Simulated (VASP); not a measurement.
# RbLiCO3 (P2_1/c) in VASP: relaxation of the atoms with PBE

Aim: the relaxation of the atoms of RbLiCO3 with PBE.

Everything below comes from runs of VASP 6.6.1. Logs are shortened: lines on timing, memory, paths and dates and some standing lists are left out, and cuts for length are marked.

## 1. The cell of the first run

Symmetry: P2_1/c, No. 14, monoclinic system. The conventional cell has a = 6.849 Å, b = 7.162 Å, c = 7.748 Å, α = 90.00°, β = 118.30°, γ = 90.00°. Rb (site symmetry 1) has 19 O at 2.90 to 4.79 Å and 7 C at 3.31 to 4.20 Å and 6 Li at 3.55 to 4.44 Å and 6 Rb at 4.13 to 4.67 Å within 4.8 Å. Within 2.6 Å of Li (site symmetry 1) lie 5 O at 1.97 to 2.17 Å and 2 C at 2.37 to 2.44 Å. Within 1.7 Å of C (site symmetry 1) lie 3 O at 1.27 to 1.30 Å. O (site symmetry 1) has 1 C at 1.29 Å within 1.7 Å. Within 1.7 Å of O (site symmetry 1) lie 1 C at 1.27 Å. Within 1.7 Å of O (site symmetry 1) lie 1 C at 1.30 Å.

## 2. Relaxation of the atoms, PBE

The input, INCAR:

```
SYSTEM = RbLiCO3
  PREC = Accurate
  ENCUT = 520
  EDIFF = 1E-6
  ISMEAR = -1
  SIGMA = 0.02
  LREAL = Auto
  LASPH = .True.
  NELM = 60
  ALGO = Normal
  ISIF = 2
  LWAVE = .False.
  LCHARG = .False.
  GGA = PE
  IBRION = 2
  NSW = 80
  EDIFFG = -0.02
  KPAR = 4
```

The input, KPOINTS:

```
Automatic mesh
0
Gamma
  3 3 3
  0 0 0
```

The input, POSCAR:

```
RbLiCO3
1.0
    6.8490000000      0.0000000000      0.0000000000
    0.0000000000      7.1620000000      0.0000000000
   -3.6734405204      0.0000000000      6.8221292125
Rb Li C O
4 4 4 12
Direct
    0.8307500000      0.6408900000      0.6668600000
    0.1692500000      0.1408900000      0.8331400000
    0.1692500000      0.3591100000      0.3331400000
    0.8307500000      0.8591100000      0.1668600000
    0.4077000000      0.5716000000      0.8044000000
    0.5923000000      0.0716000000      0.6956000000
    0.5923000000      0.4284000000      0.1956000000
    0.4077000000      0.9284000000      0.3044000000
    0.3063000000      0.6679000000      0.0905000000
    0.6937000000      0.1679000000      0.4095000000
    0.6937000000      0.3321000000      0.9095000000
    0.3063000000      0.8321000000      0.5905000000
    0.2710000000      0.5279000000      0.9739000000
    0.7290000000      0.0279000000      0.5261000000
    0.7290000000      0.4721000000      0.0261000000
    0.2710000000      0.9721000000      0.4739000000
    0.1747000000      0.8066000000      0.0462000000
    0.8253000000      0.3066000000      0.4538000000
    0.8253000000      0.1934000000      0.9538000000
    0.1747000000      0.6934000000      0.5462000000
    0.4850000000      0.6664000000      0.2586000000
    0.5150000000      0.1664000000      0.2414000000
    0.5150000000      0.3336000000      0.7414000000
    0.4850000000      0.8336000000      0.7586000000
```

Potentials or basis: VASP PAW PBE potentials, release 64 (Rb_sv, Li_sv, C, O).

Command:

```sh
cat potpaw_PBE.64/Rb_sv/POTCAR potpaw_PBE.64/Li_sv/POTCAR potpaw_PBE.64/C/POTCAR potpaw_PBE.64/O/POTCAR > POTCAR
mpirun -np 4 vasp_std > vasp.out
```

OUTCAR:

```text
SYSTEM = RbLiCO3
   PREC = Accurate
   ENCUT = 520
   EDIFF = 1E-6
   ISMEAR = -1
   LREAL = Auto
   LASPH = .True.
   NELM = 60
   ISIF = 2
   GGA = PE
   IBRION = 2
   NSW = 80
   EDIFFG = -0.02

 ion  position               nearest neighbor table
   1  0.831  0.641  0.667-  18 2.90  21 2.92  13 2.93  14 2.94  20 2.94  17 3.01  24 3.10  11 3.31
                            23 3.32   9 3.36  15 3.40   6 3.55   7 3.56   5 3.56   8 3.58   5 3.61
   2  0.169  0.141  0.833-  17 2.90  22 2.92  14 2.93  13 2.94  19 2.94  18 3.01  23 3.10  12 3.31
                            24 3.32  10 3.36  16 3.40   5 3.55   8 3.56   6 3.56   7 3.58   6 3.61
   3  0.169  0.359  0.333-  20 2.90  23 2.92  15 2.93  16 2.94  18 2.94  19 3.01  22 3.10   9 3.31
                            21 3.32  11 3.36  13 3.40   8 3.55   5 3.56   7 3.56   6 3.58   7 3.61
   4  0.831  0.859  0.167-  19 2.90  24 2.92  16 2.93  15 2.94  17 2.94  20 3.01  21 3.10  10 3.31
                            22 3.32  12 3.36  14 3.40   7 3.55   6 3.56   8 3.56   5 3.58   8 3.61
   5  0.408  0.572  0.804-  13 1.97  23 2.01  24 2.03  20 2.07  15 2.17   2 3.55   3 3.56   1 3.56
                             4 3.58   1 3.61
   6  0.592  0.072  0.696-  14 1.97  24 2.01  23 2.03  19 2.07  16 2.17   1 3.55   4 3.56   2 3.56
                             3 3.58   2 3.61
   7  0.592  0.428  0.196-  15 1.97  21 2.01  22 2.03  18 2.07  13 2.17   4 3.55   1 3.56   3 3.56
                             2 3.58   3 3.61
   8  0.408  0.928  0.304-  16 1.97  22 2.01  21 2.03  17 2.07  14 2.17   3 3.55   2 3.56   4 3.56
                             1 3.58   4 3.61
   9  0.306  0.668  0.090-  17 1.27  13 1.29  21 1.30   3 3.31   1 3.36   4 3.62   2 3.82   4 3.83
[... 7 lines left out ...]
  13  0.271  0.528  0.974-   9 1.29   5 1.97   7 2.17   1 2.93   2 2.94   3 3.40
  14  0.729  0.028  0.526-  10 1.29   6 1.97   8 2.17   2 2.93   1 2.94   4 3.40
  15  0.729  0.472  0.026-  11 1.29   7 1.97   5 2.17   3 2.93   4 2.94   1 3.40
  16  0.271  0.972  0.474-  12 1.29   8 1.97   6 2.17   4 2.93   3 2.94   2 3.40
  17  0.175  0.807  0.046-   9 1.27   8 2.07   2 2.90   4 2.94   1 3.01
  18  0.825  0.307  0.454-  10 1.27   7 2.07   1 2.90   3 2.94   2 3.01
  19  0.825  0.193  0.954-  11 1.27   6 2.07   4 2.90   2 2.94   3 3.01
  20  0.175  0.693  0.546-  12 1.27   5 2.07   3 2.90   1 2.94   4 3.01
  21  0.485  0.666  0.259-   9 1.30   7 2.01   8 2.03   1 2.92   4 3.10   3 3.32
  22  0.515  0.166  0.241-  10 1.30   8 2.01   7 2.03   2 2.92   3 3.10   4 3.32
  23  0.515  0.334  0.741-  11 1.30   5 2.01   6 2.03   3 2.92   2 3.10   1 3.32
  24  0.485  0.834  0.759-  12 1.30   6 2.01   5 2.03   4 2.92   1 3.10   2 3.32

  LATTYP: Found a simple monoclinic cell.
 ALAT       =     6.8490000000
 B/A-ratio  =     1.0457001022
 C/A-ratio  =     1.0987005402
 COS(beta)  =    -0.4220012597

  Lattice vectors:

 A1 = (   6.8490000000,   0.0000000000,   0.0000000000)
 A2 = (   0.0000000000,  -7.1620000000,   0.0000000000)
 A3 = (  -3.1755594796,   0.0000000000,  -6.8221292125)

Analysis of symmetry for initial positions (statically):
=====================================================================
 Subroutine PRICEL returns:
 Original cell was already a primitive cell.

 Routine SETGRP: Setting up the symmetry group for a
 simple monoclinic supercell.

 Subroutine GETGRP returns: Found  4 space group operations
 (whereof  2 operations were pure point group operations)
 out of a pool of  4 trial point group operations.

The static configuration has the point symmetry S_2 .
 The point group associated with its full space group is C_2h.

Analysis of symmetry for dynamics (positions and initial velocities):
=====================================================================
 Subroutine PRICEL returns:
 Original cell was already a primitive cell.

 Routine SETGRP: Setting up the symmetry group for a
 simple monoclinic supercell.

 Subroutine GETGRP returns: Found  4 space group operations
 (whereof  2 operations were pure point group operations)
 out of a pool of  4 trial point group operations.

The dynamic configuration has the point symmetry S_2 .
 The point group associated with its full space group is C_2h.

 Subroutine INISYM returns: Found  4 space group operations
 (whereof  2 operations are pure point group operations),
 and found     1 'primitive' translations

----------------------------------------------------------------------------------------

                                     Primitive cell

  volume of cell :     334.6428

  direct lattice vectors                    reciprocal lattice vectors
     6.849000000  0.000000000  0.000000000     0.146006716  0.000000000  0.078618709
     0.000000000  7.162000000  0.000000000     0.000000000  0.139625803  0.000000000
    -3.673440520  0.000000000  6.822129213     0.000000000  0.000000000  0.146581803
[... 73 lines left out ...]
     0.055275937  0.046541934  0.048860601

  Shift w.r.t. Gamma in fractional coordinates (k-lattice)
     0.000000000  0.000000000  0.000000000

 Subroutine IBZKPT returns following result:
 ===========================================

 Found     10 irreducible k-points:

 Following reciprocal coordinates:
            Coordinates               Weight
  0.000000  0.000000  0.000000      1.000000
  0.333333  0.000000  0.000000      2.000000
  0.000000  0.333333  0.000000      2.000000
  0.333333  0.333333  0.000000      4.000000
  0.000000  0.000000  0.333333      2.000000
  0.333333  0.000000  0.333333      2.000000
 -0.333333  0.000000  0.333333      2.000000
  0.000000  0.333333  0.333333      4.000000
  0.333333  0.333333  0.333333      4.000000
 -0.333333  0.333333  0.333333      4.000000
   k-points           NKPTS =     10   k-points in BZ     NKDIM =     10   number of bands    NBANDS=     81
   number of dos      NEDOS =    301   number of ions     NIONS =     24
   total plane-waves  NPLWV = 174960
   dimension x,y,z NGX =    54 NGY =   54 NGZ =   60
   dimension x,y,z NGXF=   108 NGYF=  108 NGZF=  120
   ions per type =               4   4   4  12
   NGX,Y,Z   is equivalent  to a cutoff of  13.11, 12.53, 12.87 a.u.
   NGXF,Y,Z  is equivalent  to a cutoff of  26.21, 25.07, 25.75 a.u.
 SYSTEM =  RbLiCO3
   PREC   = accura    normal or accurate (medium, high low for compatibility)
   ISTART =      0    job   : 0-new  1-cont  2-samecut
   ICHARG =      2    charge: 1-file 2-atom 10-const
   ISPIN  =      1    spin polarized calculation?
   LNONCOLLINEAR =      F non collinear calculations
   LSORBIT =      F    spin-orbit coupling
   LASPH  =      T    aspherical Exc in radial PAW
   ENCUT  =  520.0 eV  38.22 Ry    6.18 a.u.  12.73 13.32 14.41*2*pi/ulx,y,z
   NELM   =     60;   NELMIN=  2; NELMDL= -5     # of ELM steps
   EDIFF  = 0.1E-05   stopping-criterion for ELM
   LREAL  =      T    real-space projection
   EDIFFG = -.2E-01   stopping-criterion for IOM
   NSW    =     80    number of steps for IOM
   IBRION =      2    ionic relax: 0-MD 1-quasi-New 2-CG
   NFREE  =      1    steps in history (QN), initial steepest desc. (CG)
   ISIF   =      2    stress and relaxation
   ISYM   =      2    0-nonsym 1-usesym 2-fastsym
   POTIM  = 0.5000    time-step for ionic-motion
   TEBEG  =    0.0;   TEEND  =   0.0 temperature during run
   PSTRESS=    0.0 pullay stress
   NELECT =     136.0000    total number of electrons
   NUPDOWN=      -1.0000    fix difference up-down
   EMIN   =  10.00;   EMAX   =-10.00  energy-range for DOS
   EFERMI =   0.00;   METHOD = LEGACY
   ISMEAR =    -1;   SIGMA  =   0.02  broadening in eV -4-tet -1-fermi 0-gaus
   EFERMI_NEDOS =   21; number of points for ismear=-14 and -15
   IALGO  =     38    algorithm
   IMIX   =      4    mixing-type and parameters
     AMIX     =   0.40;   BMIX     =  1.00
     AMIX_MAG =   1.60;   BMIX_MAG =  1.00
  volume/ion in A,a.u.               =      13.94        94.10
  Fermi-wavevector in a.u.,A,eV,Ry     =   1.212627  2.291533 20.006889  1.470465
  Thomas-Fermi vector in A             =   2.348105
   LORBIT       =      0    0 simple, 1 ext, 2 COOP (PROOUT), +10 PAW based schemes
   GGA     = PE    functional components
   LHFCALC =     F    Hartree Fock is set to
   AEXX    =    0.0000 exact exchange contribution
   IVDW    =     0    specifies the selected vdW correction
   LEPSILON=     F    determine dielectric tensor
   LRPA    =     F    only Hartree local field effects (RPA)
 conjugate gradient relaxation of ions
 non-spin polarized calculation
  energy-cutoff  :      520.00
  volume of cell :      334.64
 maximum number of plane-waves:      9030
 NGX is ok and might be reduce to    54

--------------------------------------- Ionic step        1  -------------------------------------------

 number of electron     135.9999957 magnetization

 Free energy of the ion-electron system (eV)
  ---------------------------------------------------
  ext. energy  EPLUGINS =         0.00000000
  ---------------------------------------------------
  free energy    TOTEN  =      -151.93293691 eV

  energy without entropy =     -151.93293691  energy(sigma->0) =     -151.93293691

------------------------ aborting loop because EDIFF is reached ----------------------------------------

  FORCE on cell =-STRESS in cart. coord.  units (eV):
  Direction    XX          YY          ZZ          XY          YZ          ZX
  --------------------------------------------------------------------------------------
  -------------------------------------------------------------------------------------
  Total        5.6972930      7.9498178      9.3397624      0.0000000      0.0000000      3.0050055
  in kB       27.2770699     38.0615381     44.7162101      0.0000000      0.0000000     14.3871388
  external PRESSURE =      36.6849394 kB  Pullay stress =       0.0000000 kB
[... 451 lines left out ...]
--------------------------------------- Ionic step        9  -------------------------------------------

 number of electron     135.9999988 magnetization

 Free energy of the ion-electron system (eV)
  ---------------------------------------------------
  ext. energy  EPLUGINS =         0.00000000
  ---------------------------------------------------
  free energy    TOTEN  =      -152.01915098 eV

  energy without entropy =     -152.01915098  energy(sigma->0) =     -152.01915098

 E-fermi :   0.7743     XC(G=0):  -8.7973

 val. band max:        0.1675622133   @ k =   0.3333   0.0000   0.0000
 cond. band min:       4.8670531393   @ k =   0.0000   0.0000   0.0000
 fundamental gap:      4.6994909260
 Fermi energy:         0.7742942798

 k-point     1 :       0.0000    0.0000    0.0000
  band No.  band energies     occupation
      1     -42.9069      2.00000
      2     -42.9058      2.00000
      3     -42.8985      2.00000
      4     -42.8976      2.00000
      5     -24.5581      2.00000
      6     -24.5213      2.00000
[... 819 lines left out ...]
     79       7.8773      0.00000
     80       8.0574      0.00000
 [bands above 80 left out]

------------------------ aborting loop because EDIFF is reached ----------------------------------------

  FORCE on cell =-STRESS in cart. coord.  units (eV):
  Direction    XX          YY          ZZ          XY          YZ          ZX
  --------------------------------------------------------------------------------------
  -------------------------------------------------------------------------------------
  Total        2.9534957      3.2358113      3.4246036      0.0000000      0.0000000      0.1306626
  in kB       14.1405242     15.4921731     16.3960590      0.0000000      0.0000000      0.6255768
  external PRESSURE =      15.3429188 kB  Pullay stress =       0.0000000 kB
[... 39 lines left out ...]
  FREE ENERGIE OF THE ION-ELECTRON SYSTEM (eV)
  ---------------------------------------------------
  free  energy   TOTEN  =      -152.0191509850 eV

  energy  without entropy=     -152.0191509850  energy(sigma->0) =     -152.01915098

 reached required accuracy - stopping structural energy minimisation
```

Run time: 23 min. Hardware: 4 MPI ranks of Intel Xeon Platinum 8259CL at 2.50GHz (Skylake/Cascade Lake), shared host; peak memory 0.59 GiB.

Results:

```
Free energy                  : -152.0192 eV
Energy gained by relaxing    : 3.6 meV/atom
Ionic steps                  : 9
Largest force after relaxing : 0.018 eV/Å
Band gap on the k mesh       : 4.70 eV (least direct gap 4.72 eV)
```

Forces on the atoms (eV/Å):
```
Rb   0.001  0.001  0.001
Rb  -0.001  0.001 -0.001
Rb  -0.001 -0.001 -0.001
Rb   0.001 -0.001  0.001
Li   0.000 -0.007 -0.008
Li   0.000 -0.007  0.008
Li   0.000  0.007  0.008
Li   0.000  0.007 -0.008
C   -0.003 -0.001  0.018
C    0.003 -0.001 -0.018
C    0.003  0.001 -0.018
C   -0.003  0.001  0.018
O    0.003 -0.001 -0.006
O   -0.003 -0.001  0.006
O   -0.003  0.001  0.006
O    0.003  0.001 -0.006
O   -0.006  0.009  0.001
O    0.006  0.009 -0.001
O    0.006 -0.009 -0.001
O   -0.006 -0.009  0.001
O   -0.013  0.003 -0.005
O    0.013  0.003  0.005
O    0.013 -0.003  0.005
O   -0.013 -0.003 -0.005
```

Step by step:
```tsv
step	energy change (eV)	largest force (eV/Å)	pressure (GPa)
1	0.0000	1.1194	3.67
2	0.3041	2.1562	-2.52
3	-0.0844	0.2071	1.58
4	-0.0758	0.5638	1.37
5	-0.0858	0.0466	1.52
6	-0.0862	0.0251	1.54
7	-0.0862	0.0212	1.54
8	-0.0862	0.0311	1.53
9	-0.0862	0.0183	1.53
```

Final structure:
```
Rb Li C O
1.0
     6.84900    0.00000    0.00000
     0.00000    7.16200    0.00000
    -3.67344    0.00000    6.82213
Rb Li C O
4 4 4 12
Direct
  0.83080 0.64090 0.66685
  0.16920 0.14090 0.83315
  0.16920 0.35910 0.33315
  0.83080 0.85910 0.16685
  0.40764 0.57149 0.80427
  0.59236 0.07149 0.69573
  0.59236 0.42851 0.19573
  0.40764 0.92851 0.30427
  0.30634 0.66798 0.09009
  0.69366 0.16798 0.40991
  0.69366 0.33202 0.90991
  0.30634 0.83202 0.59009
  0.27031 0.52682 0.97278
  0.72969 0.02682 0.52722
  0.72969 0.47318 0.02722
  0.27031 0.97318 0.47278
  0.17281 0.80793 0.04543
  0.82719 0.30793 0.45457
  0.82719 0.19207 0.95457
  0.17281 0.69207 0.54543
  0.48734 0.66620 0.26104
  0.51266 0.16620 0.23896
  0.51266 0.33380 0.73896
  0.48734 0.83380 0.76104
```

Levels at points of the mesh, in eV from the valence-band top:
```
           k point  band 66  band 67  band 68  band 69  band 70  band 71
(0.00, 0.00, 0.00)    -0.37    -0.13    -0.02     4.70     5.38     5.52
```

Caveat: the cutoff is under 1.25 times the usual one of these potentials, so pressure, stress and relaxed cells hold a basis-set (Pulay) error.
